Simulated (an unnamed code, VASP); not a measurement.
# NaF: VASP beside the unnamed code

Contents of INCAR:

```
PREC = Accurate
ENCUT = 520
EDIFF = 1E-6
ISMEAR = 0
SIGMA = 0.1
LREAL = F
LASPH = T
NELM = 60
ALGO = Normal
ISIF = 2
LWAVE = F
LCHARG = T
GGA = PE
LELF = T
LVHAR = T
NBANDS = 22
```

File KPOINTS:

```
regular mesh
0
Gamma
  4 4 4
```

POSCAR

```
NaF
1.0
    3.9142846100      0.0000000000      0.0000000000
    0.0000000000      3.9142846100      0.0000000000
    0.0000000000      0.0000000000      5.5356343800
Na F
2 2
Direct
    0.0000000000      0.5000000000      0.0000000000
    0.5000000000      0.0000000000      0.5000000000
    0.5000000000      0.5000000000      0.2500000000
    0.5000000000      0.5000000000      0.7500000000
```

Input for the unnamed code:

```yaml
crystal:
  lattice:
    - [3.91428461, 0.0, 0.0]
    - [0.0, 3.91428461, 0.0]
    - [0.0, 0.0, 5.53563438]
  atoms:
    - { symbol: Na, position: [0.0, 0.5, 0.0] }
    - { symbol: Na, position: [0.5, 0.0, 0.5] }
    - { symbol: F, position: [0.5, 0.5, 0.25] }
    - { symbol: F, position: [0.5, 0.5, 0.75] }
basis:
  ecutwfc: 420
kpoints:
  mp_grid: { grid: [4, 4, 4] }
hamiltonian:
  xc: pbe
scf:
  occupations: { method: gaussian, width: 0.1 }
  lower_state_search: "off"
output:
  forces: true
  stress: true
  eigenvalues: true
```

Change from the starting cell: ordered vacancies on the anion sites of fluorite (P4_2/mmc, No. 131).

Alike in both runs: task single point; functional PBE; k mesh 4 × 4 × 4; occupations gaussian, width 0.1 eV; no spin polarisation.

|  | VASP | unnamed code |
| --- | --- | --- |
| version | VASP 6.6.1 | unnamed code |
| potentials or method | VASP PAW PBE potentials, release 64 (Na_pv, F) | scalar-relativistic, plane waves, PAW |
| plane-wave cutoff (eV) | 520 | 420 |
| valence electrons in the cell | 28 | 32 |

|  | VASP | unnamed code | unnamed code less VASP |
| --- | --- | --- | --- |
| gap on the k mesh at the Fermi level (eV) | 3.02 | 3.04 | +0.017 |
| least direct gap on the mesh (eV) | 3.02 | 3.04 | +0.017 |
| pressure (GPa) | -3.4 | -3.3 | +0.13 |
| traceless stress, the component that is largest in VASP (GPa) | 5.47 | 5.46 | -0.005 |

VASP's potentials hold 28 valence electrons a cell and the unnamed code's 32, so a difference there can come from the potentials and not from the codes.

How long it took:

|  | VASP | unnamed code |
| --- | --- | --- |
| wall time | not given | 1.8 s |
| run on | 1 core | 1 thread |
| processor | Intel Xeon Platinum 8259CL (Skylake/Cascade Lake) | Arm Neoverse V1 |
| launch command | `mpirun -np 1 vasp_std > vasp.out` | `dft run input.yaml --threads 1 --pin off --max-ram 2048MiB --backend cpu --events-out ev --progress --plain --runs-dir out` |

Each run was timed once on a host shared with other jobs, which can slow it. A time includes anything else that the run computed. The unnamed code was a development build. These times show the scale of the cost.
